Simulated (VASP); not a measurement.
A run of VASP 6.6.1:

INCAR

```
SYSTEM = HfZr3S8
PREC = Accurate
ENCUT = 520
EDIFF = 1E-7
ISMEAR = 0
SIGMA = 0.02
LREAL = .FALSE.
LASPH = .TRUE.
NELM = 60
ALGO = Normal
ISIF = 2
LWAVE = .FALSE.
LCHARG = .TRUE.
GGA = PS
LELF = .TRUE.
LVHAR = .TRUE.
NBANDS = 59
```

KPOINTS

```
Automatic mesh
0
G
  4 4 4
  0 0 0
```

POSCAR

```
HfZr3S8
1.0
    6.3675194127      0.0000000000      0.0003827412
    0.0000000000      7.3554010913      0.0000000000
    0.0002955558      0.0000000000      6.7708713369
Zr Hf S
3 1 8
Direct
    0.5000000000      0.2496419494      0.0000000000
    0.0000000000      0.5000000000      0.0000000000
    0.5000000000      0.7503580506      0.0000000000
    0.0000000000      0.0000000000      0.0000000000
    0.6692686135      0.0000000000      0.7862361742
    0.1655353485      0.2482620790      0.7862742357
    0.6663152031      0.5000000000      0.7858699338
    0.1655353485      0.7517379210      0.7862742357
    0.8344646515      0.7517379210      0.2137257643
    0.3307313865      0.0000000000      0.2137638258
    0.8344646515      0.2482620790      0.2137257643
    0.3336847969      0.5000000000      0.2141300662
```

Potentials or basis: VASP PAW PBE potentials, release 64 (Zr_sv, Hf_pv, S).

Launch:

```console
$ cat potpaw_PBE.64/Zr_sv/POTCAR potpaw_PBE.64/Hf_pv/POTCAR potpaw_PBE.64/S/POTCAR > POTCAR
$ mpirun -np 1 vasp_std > vasp.out
```

Hardware: 1 thread of Intel(R) Xeon(R) Processor (Emerald Rapids), on a shared host.

Q: How long does it take, and how much memory?

A: It took 12 min on 1 thread of Intel(R) Xeon(R) Processor (Emerald Rapids), with other jobs on the host, peak memory 0.66 GiB. Counts: scf iterations 18, k points 30.
